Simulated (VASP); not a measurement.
# Ti3Sn (Pm-3m) in VASP: notebook

Ti3Sn is run at these levels: LDA; tasks: relaxation of cell and atoms, single point.

All numbers are computed with VASP 6.6.1; they aren't measurements. Logs are shortened: lines on timing, memory, paths and dates and some standing lists are left out, and cuts for length are marked.

## 1. The cell of the first run

It takes space group Pm-3m (No. 221, cubic). Conventional cell: a = 4.540 Å, b = 4.540 Å, c = 4.540 Å, α = 90.00°, β = 90.00°, γ = 90.00°. Within 3.0 Å of Sn (site symmetry m-3m) lie 6 Ti at 2.27 Å. Within 3.0 Å of Ti (site symmetry 4/mmm) lie 2 Sn at 2.27 Å.

## 2. Relaxation of cell and atoms, LDA

INCAR

```
ALGO = Normal ; EDIFF = 1E-7
EDIFFG = -0.03 ; ENCUT = 500
GGA = CA ; GGA_COMPAT = False
IBRION = 2 ; ISIF = 3
ISMEAR = -1 ; LASPH = True
LCHARG = False ; LREAL = False
LWAVE = False ; NELM = 120
NELMIN = 4 ; NSW = 80
PREC = Accurate ; SIGMA = 0.05
```

KPOINTS

```
k-points
0
Gamma
  5 5 5
```

POSCAR

```
Ti3Sn
1.0
    4.5400000000      0.0000000000      0.0000000000
    0.0000000000      4.5400000000      0.0000000000
    0.0000000000      0.0000000000      4.5400000000
Sn Ti
1 3
Direct
    0.0000000000      0.0000000000      0.0000000000
    0.5000000000      0.0000000000      0.0000000000
    0.0000000000      0.0000000000      0.5000000000
    0.0000000000      0.5000000000      0.0000000000
```

Potentials or basis: VASP PAW LDA potentials, release 64 (Sn_d, Ti_sv).

Started as:

```bash
$ cat potpaw_LDA.64/Sn_d/POTCAR potpaw_LDA.64/Ti_sv/POTCAR > POTCAR
$ mpirun -np 1 vasp_std > vasp.out
```

OUTCAR:

```text
EDIFF = 1E-7
   EDIFFG = -0.03
   ENCUT = 500
   GGA = CA
   IBRION = 2
   ISIF = 3
   ISMEAR = -1
   LASPH = True
   LREAL = False
   NELM = 120
   NELMIN = 4
   NSW = 80
   PREC = Accurate

 ion  position               nearest neighbor table
   1  0.000  0.000  0.000-   2 2.27   3 2.27   4 2.27   3 2.27   4 2.27   2 2.27
   2  0.500  0.000  0.000-   1 2.27   1 2.27
   3  0.000  0.000  0.500-   1 2.27   1 2.27
   4  0.000  0.500  0.000-   1 2.27   1 2.27

  LATTYP: Found a simple cubic cell.
 ALAT       =     4.5400000000

  Lattice vectors:

 A1 = (   4.5400000000,   0.0000000000,   0.0000000000)
 A2 = (   0.0000000000,   4.5400000000,   0.0000000000)
 A3 = (   0.0000000000,   0.0000000000,   4.5400000000)

Analysis of symmetry for initial positions (statically):
=====================================================================
 Subroutine PRICEL returns:
 Original cell was already a primitive cell.

 Routine SETGRP: Setting up the symmetry group for a
 simple cubic supercell.

 Subroutine GETGRP returns: Found 48 space group operations
 (whereof 48 operations were pure point group operations)
 out of a pool of 48 trial point group operations.

The static configuration has the point symmetry O_h .

Analysis of symmetry for dynamics (positions and initial velocities):
=====================================================================
 Subroutine PRICEL returns:
 Original cell was already a primitive cell.

 Routine SETGRP: Setting up the symmetry group for a
 simple cubic supercell.

 Subroutine GETGRP returns: Found 48 space group operations
 (whereof 48 operations were pure point group operations)
 out of a pool of 48 trial point group operations.

The dynamic configuration has the point symmetry O_h .

 Subroutine INISYM returns: Found 48 space group operations
 (whereof 48 operations are pure point group operations),
 and found     1 'primitive' translations

----------------------------------------------------------------------------------------

                                     Primitive cell

  volume of cell :      93.5767

  direct lattice vectors                    reciprocal lattice vectors
     4.540000000  0.000000000  0.000000000     0.220264317  0.000000000  0.000000000
     0.000000000  4.540000000  0.000000000     0.000000000  0.220264317  0.000000000
     0.000000000  0.000000000  4.540000000     0.000000000  0.000000000  0.220264317

  length of vectors
     4.540000000  4.540000000  4.540000000     0.220264317  0.220264317  0.220264317

  position of ions in fractional coordinates (direct lattice)
     0.000000000  0.000000000  0.000000000
     0.500000000  0.000000000  0.000000000
     0.000000000  0.000000000  0.500000000
     0.000000000  0.500000000  0.000000000

  ion indices of the primitive-cell ions
   primitive index   ion index
                 1           1
                 2           2
                 3           3
                 4           4

----------------------------------------------------------------------------------------

 KPOINTS: k-points

Automatic generation of k-mesh.
 Grid dimensions read from file:
 generate k-points for:    5    5    5

 Generating k-lattice:

  Cartesian coordinates                     Fractional coordinates (reciprocal lattice)
     0.044052863  0.000000000  0.000000000     0.200000000  0.000000000  0.000000000
     0.000000000  0.044052863  0.000000000     0.000000000  0.200000000  0.000000000
     0.000000000  0.000000000  0.044052863     0.000000000  0.000000000  0.200000000

  Length of vectors
     0.044052863  0.044052863  0.044052863

  Shift w.r.t. Gamma in fractional coordinates (k-lattice)
     0.000000000  0.000000000  0.000000000

 Subroutine IBZKPT returns following result:
 ===========================================

 Found     10 irreducible k-points:

 Following reciprocal coordinates:
            Coordinates               Weight
  0.000000  0.000000  0.000000      1.000000
  0.200000  0.000000  0.000000      6.000000
  0.400000  0.000000  0.000000      6.000000
  0.200000  0.200000  0.000000     12.000000
  0.400000  0.200000  0.000000     24.000000
  0.400000  0.400000  0.000000     12.000000
  0.200000  0.200000  0.200000      8.000000
  0.400000  0.200000  0.200000     24.000000
  0.400000  0.400000  0.200000     24.000000
  0.400000  0.400000  0.400000      8.000000
   k-points           NKPTS =     10   k-points in BZ     NKDIM =     10   number of bands    NBANDS=     30
   number of dos      NEDOS =    301   number of ions     NIONS =      4
   total plane-waves  NPLWV =  46656
   dimension x,y,z NGX =    36 NGY =   36 NGZ =   36
   dimension x,y,z NGXF=    72 NGYF=   72 NGZF=   72
   ions per type =               1   3
   NGX,Y,Z   is equivalent  to a cutoff of  13.18, 13.18, 13.18 a.u.
   NGXF,Y,Z  is equivalent  to a cutoff of  26.36, 26.36, 26.36 a.u.
 SYSTEM =  unknown system
   PREC   = accura    normal or accurate (medium, high low for compatibility)
   ISTART =      0    job   : 0-new  1-cont  2-samecut
   ICHARG =      2    charge: 1-file 2-atom 10-const
   ISPIN  =      1    spin polarized calculation?
   LNONCOLLINEAR =      F non collinear calculations
   LSORBIT =      F    spin-orbit coupling
   LASPH  =      T    aspherical Exc in radial PAW
   ENCUT  =  500.0 eV  36.75 Ry    6.06 a.u.   8.28  8.28  8.28*2*pi/ulx,y,z
   NELM   =    120;   NELMIN=  4; NELMDL= -5     # of ELM steps
   EDIFF  = 0.1E-06   stopping-criterion for ELM
   LREAL  =      F    real-space projection
   EDIFFG = -.3E-01   stopping-criterion for IOM
   NSW    =     80    number of steps for IOM
   IBRION =      2    ionic relax: 0-MD 1-quasi-New 2-CG
   NFREE  =      1    steps in history (QN), initial steepest desc. (CG)
   ISIF   =      3    stress and relaxation
   ISYM   =      2    0-nonsym 1-usesym 2-fastsym
   POTIM  = 0.5000    time-step for ionic-motion
   TEBEG  =    0.0;   TEEND  =   0.0 temperature during run
   PSTRESS=    0.0 pullay stress
   NELECT =      50.0000    total number of electrons
   NUPDOWN=      -1.0000    fix difference up-down
   EMIN   =  10.00;   EMAX   =-10.00  energy-range for DOS
   EFERMI =   0.00;   METHOD = LEGACY
   ISMEAR =    -1;   SIGMA  =   0.05  broadening in eV -4-tet -1-fermi 0-gaus
   EFERMI_NEDOS =   21; number of points for ismear=-14 and -15
   IALGO  =     38    algorithm
   IMIX   =      4    mixing-type and parameters
     AMIX     =   0.40;   BMIX     =  1.00
     AMIX_MAG =   1.60;   BMIX_MAG =  1.00
  volume/ion in A,a.u.               =      23.39       157.87
  Fermi-wavevector in a.u.,A,eV,Ry     =   1.328441  2.510390 24.010961  1.764756
  Thomas-Fermi vector in A             =   2.457678
   LORBIT       =      0    0 simple, 1 ext, 2 COOP (PROOUT), +10 PAW based schemes
   GGA     = CA    functional components
   LHFCALC =     F    Hartree Fock is set to
   AEXX    =    0.0000 exact exchange contribution
   IVDW    =     0    specifies the selected vdW correction
   LEPSILON=     F    determine dielectric tensor
   LRPA    =     F    only Hartree local field effects (RPA)
 conjugate gradient relaxation of ions
 non-spin polarized calculation
  energy-cutoff  :      500.00
  volume of cell :       93.58
 maximum number of plane-waves:      2393
 NGX is ok and might be reduce to    36

--------------------------------------- Ionic step        1  -------------------------------------------

 number of electron      50.0000019 magnetization

 Free energy of the ion-electron system (eV)
  ---------------------------------------------------
  ext. energy  EPLUGINS =         0.00000000
  ---------------------------------------------------
  free energy    TOTEN  =       -19.57811490 eV

  energy without entropy =      -19.47633861  energy(sigma->0) =      -19.52722676

 E-fermi :   5.7842     XC(G=0): -10.1271

 val. band max:        5.7784493479   @ k =   0.4000   0.2000   0.2000
 cond. band min:       5.7909934693   @ k =   0.4000   0.2000   0.2000
 fundamental gap:      0.0125441213
 Fermi energy:         5.7841554837

 k-point     1 :       0.0000    0.0000    0.0000
  band No.  band energies     occupation
      1     -50.3983      2.00000
      2     -50.3566      2.00000
      3     -50.3566      2.00000
      4     -27.2597      2.00000
      5     -27.2597      2.00000
      6     -27.2597      2.00000
[... 22 lines left out ...]
     29       7.3077      0.00000
     30       7.3081      0.00000
[... 422 lines left out ...]
 VOLUME and BASIS-vectors are now :
 -----------------------------------------------------------------------------
  energy-cutoff  :      500.00
  volume of cell :      130.16
      direct lattice vectors                 reciprocal lattice vectors
     5.067813601 -0.000000000 -0.000000000     0.197323753  0.000000000  0.000000000
     0.000000000  5.067813601 -0.000000000     0.000000000  0.197323753 -0.000000000
    -0.000000000  0.000000000  5.067813601     0.000000000  0.000000000  0.197323753

 POSITION                                       TOTAL-FORCE (eV/Angst)
 -----------------------------------------------------------------------------------
      0.00000      0.00000      0.00000         0.000000     -0.000000      0.000000
      2.53391     -0.00000     -0.00000         0.000000     -0.000000      0.000000
     -0.00000      0.00000      2.53391        -0.000000      0.000000      0.000000
      0.00000      2.53391     -0.00000         0.000000     -0.000000      0.000000
 -----------------------------------------------------------------------------------
    total drift:                                0.000000      0.000000     -0.000000

  FREE ENERGIE OF THE ION-ELECTRON SYSTEM (eV)
  ---------------------------------------------------
  free  energy   TOTEN  =       -22.4831522410 eV

  energy  without entropy=      -22.3520698227  energy(sigma->0) =      -22.41761103

--------------------------------------- Ionic step        5  -------------------------------------------

 number of electron      49.9999952 magnetization

 Free energy of the ion-electron system (eV)
  ---------------------------------------------------
  ext. energy  EPLUGINS =         0.00000000
  ---------------------------------------------------
  free energy    TOTEN  =       -22.48326812 eV

  energy without entropy =      -22.35289425  energy(sigma->0) =      -22.41808119

 E-fermi :   3.3564     XC(G=0):  -8.7902

 val. band max:        3.3540044197   @ k =   0.4000   0.2000   0.2000
 cond. band min:       3.3648822480   @ k =   0.4000   0.4000   0.2000
 fundamental gap:      0.0108778284
 Fermi energy:         3.3564068891

 k-point     1 :       0.0000    0.0000    0.0000
  band No.  band energies     occupation
      1     -53.3180      2.00000
      2     -53.3084      2.00000
      3     -53.3084      2.00000
      4     -30.0313      2.00000
      5     -30.0313      2.00000
      6     -30.0313      2.00000
[... 22 lines left out ...]
     29       4.2892      0.00000
     30       4.2892      0.00000
[... 308 lines left out ...]
 VOLUME and BASIS-vectors are now :
 -----------------------------------------------------------------------------
  energy-cutoff  :      500.00
  volume of cell :      129.34
      direct lattice vectors                 reciprocal lattice vectors
     5.057257324 -0.000000000 -0.000000000     0.197735637  0.000000000  0.000000000
     0.000000000  5.057257324 -0.000000000     0.000000000  0.197735637 -0.000000000
    -0.000000000  0.000000000  5.057257324     0.000000000  0.000000000  0.197735637

 POSITION                                       TOTAL-FORCE (eV/Angst)
 -----------------------------------------------------------------------------------
      0.00000      0.00000      0.00000         0.000000     -0.000000      0.000000
      2.52863     -0.00000     -0.00000         0.000000     -0.000000      0.000000
     -0.00000      0.00000      2.52863        -0.000000      0.000000      0.000000
      0.00000      2.52863     -0.00000         0.000000     -0.000000      0.000000
 -----------------------------------------------------------------------------------
    total drift:                                0.000000      0.000000     -0.000000

  FREE ENERGIE OF THE ION-ELECTRON SYSTEM (eV)
  ---------------------------------------------------
  free  energy   TOTEN  =       -22.4832681228 eV

  energy  without entropy=      -22.3528942524  energy(sigma->0) =      -22.41808119

 reached required accuracy - stopping structural energy minimisation
```

Wall time 1.8 min (1 thread of Intel Xeon 8481C, shared host); peak memory 0.19 GiB.

What came out:

- Free energy: -22.4833 eV
- Relaxed volume: 32.34 Å³/atom
- Relaxed cell: a = 5.057 Å, b = 5.057 Å, c = 5.057 Å, α = 90.00°, β = 90.00°, γ = 90.00°
- Space group after relaxing (to 0.1 Å): Pm-3m (No. 221)
- Energy gained by relaxing: 726.3 meV/atom
- Ionic steps: 5
- Pressure after relaxing: 0.1 GPa
- Band gap on the k mesh: zero (bands 25 and 26 overlap by 0.62 eV)

Step by step:
| step | energy change (eV) | largest force (eV/Å) | pressure (GPa) | volume (Å³) |
| --- | --- | --- | --- | --- |
| 1 | 0.0000 | 0.0000 | 33.95 | 93.58 |
| 2 | -1.2252 | 0.0000 | -8.32 | 178.04 |
| 3 | -2.9029 | 0.0000 | -0.55 | 131.08 |
| 4 | -2.9050 | 0.0000 | -0.20 | 130.16 |
| 5 | -2.9052 | 0.0000 | 0.13 | 129.34 |

Final structure:
```xyz
4
Lattice="5.0573 0.0000 0.0000 0.0000 5.0573 0.0000 0.0000 0.0000 5.0573" Properties=species:S:1:pos:R:3 pbc="T T T"
Sn    0.0000    0.0000    0.0000
Ti    2.5286    0.0000    0.0000
Ti    0.0000    0.0000    2.5286
Ti    0.0000    2.5286    0.0000
```

Levels at points of the mesh, in eV from the Fermi level:
```tsv
k point	band 23	band 24	band 25	band 26	band 27	band 28	band 29	band 30
(0.00, 0.00, 0.00)	-0.60	-0.60	-0.60	-0.43	-0.43	0.93	0.93	0.93
```

Caveat: the volume moved by over 15 % at a fixed basis, so the end points are rough; spin-orbit coupling is left out, which moves the levels of the heavy elements.

## 3. Single point, LDA

This run uses another cell than the first one, of 32.45 Å³/atom.

INCAR

```
ALGO = Normal
EDIFF = 1E-6
ENCUT = 500
GGA = CA
GGA_COMPAT = F
ISIF = 2
ISMEAR = -1
LASPH = T
LCHARG = T
LELF = T
LREAL = F
LVHAR = T
LWAVE = F
NBANDS = 33
NELM = 120
PREC = Accurate
SIGMA = 0.05
```

KPOINTS is that of step 2.

POSCAR

```
Ti3Sn
1.0
    5.0633506800      0.0000000000      0.0000000000
    0.0000000000      5.0633506800      0.0000000000
    0.0000000000      0.0000000000      5.0633506800
Sn Ti
1 3
Direct
    0.0000000000      0.0000000000      0.0000000000
    0.5000000000      0.0000000000      0.0000000000
    0.0000000000      0.0000000000      0.5000000000
    0.0000000000      0.5000000000      0.0000000000
```

Potentials or basis: VASP PAW LDA potentials, release 64 (Sn_d, Ti_sv).

Started as:

```bash
$ cat potpaw_LDA.64/Sn_d/POTCAR potpaw_LDA.64/Ti_sv/POTCAR > POTCAR
$ mpirun -np 1 vasp_std > vasp.out
```

It took 60 s on 1 thread of Intel Xeon 8481C, shared host; peak memory 0.21 GiB.

Results (log left out):

```
Free energy            : -22.5183 eV
Pressure               : 0.1 GPa
Band gap on the k mesh : zero (bands 25 and 26 overlap by 0.62 eV)
```

Levels at points of the mesh, in eV from the Fermi level:
```tsv
k point	band 24	band 25	band 26	band 27	band 28	band 29
(0.00, 0.00, 0.00)	-0.60	-0.60	-0.43	-0.43	0.93	0.93
```

Caveat: spin-orbit coupling is left out, which moves the levels of the heavy elements.

## 4. Relaxation of cell and atoms, LDA

This run uses another cell than the first one, of 16.82 Å³/atom.

INCAR

```
PREC = Accurate ; ENCUT = 500
EDIFF = 1E-7 ; ISMEAR = -1
SIGMA = 0.05 ; LREAL = F
LASPH = T ; NELM = 120
ALGO = Normal ; ISIF = 3
LWAVE = F ; LCHARG = F
IBRION = 2 ; NSW = 80
EDIFFG = -0.03 ; GGA_COMPAT = F
NELMIN = 4
```

KPOINTS

```
regular mesh
0
Gamma
  6 6 6
```

POSCAR

```
Ti3Sn
1.0
    4.0675869013      0.0000000000      0.0000000000
    0.0000000000      4.0675869013      0.0000000000
    0.0000000000      0.0000000000      4.0675869013
Sn Ti
1 3
Direct
    0.0000000000      0.0000000000      0.0000000000
    0.0000000000      0.5000000000      0.5000000000
    0.5000000000      0.0000000000      0.5000000000
    0.5000000000      0.5000000000      0.0000000000
```

Started as:

```bash
$ cat potpaw_LDA.64/Sn_d/POTCAR potpaw_LDA.64/Ti_sv/POTCAR > POTCAR
$ mpirun -np 1 vasp_std > vasp.out
```

Wall time 28 s (1 thread of Intel Xeon 8481C, shared host); peak memory 0.16 GiB.

It converged, with:

* Free energy: -31.4629 eV
* Pressure after relaxing: 0.0 GPa
* Band gap on the k mesh: zero (bands 25 and 26 overlap by 0.76 eV)

Final structure:
```
Sn Ti
1.0
     4.06759    0.00000    0.00000
     0.00000    4.06759    0.00000
     0.00000    0.00000    4.06759
Sn Ti
1 3
Direct
  0.00000 0.00000 0.00000
  0.00000 0.50000 0.50000
  0.50000 0.00000 0.50000
  0.50000 0.50000 0.00000
```

Levels at points of the mesh, in eV from the Fermi level:
| k point | band 23 | band 24 | band 25 | band 26 | band 27 | band 28 |
| --- | --- | --- | --- | --- | --- | --- |
| (0.00, 0.00, 0.00) | -1.22 | -1.22 | -0.27 | -0.27 | -0.27 | 1.61 |
| (0.50, 0.00, 0.00) | -0.78 | -0.55 | 0.43 | 0.43 | 0.58 | 0.88 |
| (0.50, 0.50, 0.00) | -0.48 | -0.41 | -0.41 | 0.59 | 0.59 | 1.42 |
| (0.50, 0.50, 0.50) | -2.02 | -2.02 | 0.49 | 0.49 | 0.49 | 0.86 |

Caveat: the relaxation stopped at its first step, so nothing moved; spin-orbit coupling is left out, which moves the levels of the heavy elements.

## 5. Summary

| task | cell | k mesh | gap on the mesh (eV) | pressure (GPa) |
| --- | --- | --- | --- | --- |
| relaxation of cell and atoms | relaxed from a = 4.540 Å, 4 atoms, atomic positions A | 5 × 5 × 5 | none | 0.1 |
| single point | a = 5.063 Å, 4 atoms, atomic positions A | 5 × 5 × 5 | none | 0.1 |
| relaxation of cell and atoms | relaxed from a = 4.068 Å, 4 atoms, atomic positions B | 6 × 6 × 6 | none | 0.0 |

Alike in all rows: level LDA; potentials or basis VASP PAW LDA potentials, release 64 (Sn_d, Ti_sv); no spin polarisation; cutoff (eV) 500; smearing fermi-dirac 0.05 eV.

Caveats: spin-orbit coupling is left out, which moves the levels of the heavy elements; the volume moved by over 15 % at a fixed basis, so the end points are rough (at least some runs); the relaxation stopped at its first step, so nothing moved (at least some runs).

Absolute energies hang on the potentials; compare differences alone.

The gap in the log of VASP goes by the Fermi energy; the results here count the filled bands.